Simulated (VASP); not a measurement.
Write the native input for VASP 6.6.1 that does the following.

- Task: single point
- Functional: PBE
- Dispersion: D3(BJ)
- Potentials or basis: VASP PAW PBE potentials, release 64 (In_d, As)
- Cutoff: 400 eV
- k mesh: 6 × 6 × 1
- Occupations: gaussian, width 0.05 eV
- Spin: no spin polarisation
- Dipole correction: yes
- Further INCAR settings: ALGO = Normal; EDIFF = 1e-06; NBANDS = 26; NELMDL = -8

The structure of InAs lies in POSCAR:

```
InAs
1.0
    4.3353545871      0.0000000000      0.0000000000
   -2.1676772936      3.7545272069      0.0000000000
    0.0000000000      0.0000000000     18.8390631830
In As
2 2
Direct
    0.3333333333      0.6666666666      0.2787458687
    1.5555555556      0.7777777778      0.4673791812
    0.6666666667      0.3333333333      0.2388653807
    1.2222222222      1.1111111111      0.4249507442
```

This cell differs from its parent crystal: layers slid over each other, then relaxed in part.

The input as run:

INCAR

```
SYSTEM = InAs
PREC = Accurate
ENCUT = 400
EDIFF = 1E-6
ISMEAR = 0
SIGMA = 0.05
LREAL = .FALSE.
LASPH = .TRUE.
NELM = 120
ALGO = Normal
ISIF = 2
LWAVE = .FALSE.
LCHARG = .FALSE.
LDIPOL = .TRUE.
IDIPOL = 3
DIPOL = 0.5 0.5 0.352
GGA = PE
IVDW = 12
NBANDS = 26
GGA_COMPAT = .FALSE.
NELMDL = -8
```

KPOINTS

```
regular mesh
0
G
  6 6 1
  0 0 0
```

Potentials or basis: VASP PAW PBE potentials, release 64 (In_d, As).

Run with:

```sh
$ cat potpaw_PBE.64/In_d/POTCAR potpaw_PBE.64/As/POTCAR > POTCAR
$ mpirun -np 1 vasp_std > vasp.out
```

It gave:

```yaml
Largest_force: 0.195 eV/Å
Band_gap_on_the_k_mesh: 0.33 eV (least direct gap 0.37 eV)
Dispersion_energy_per_atom: -0.212 eV
```

Caveat: the cell differs from its parent crystal (layers slid over each other, then relaxed in part); semilocal functionals underestimate gaps, and a narrow one can read as zero; spin-orbit coupling is left out, which moves the levels of the heavy elements.

It took 110 s on 1 thread of Intel Xeon 8481C, with other jobs on the host, peak memory 0.34 GiB.
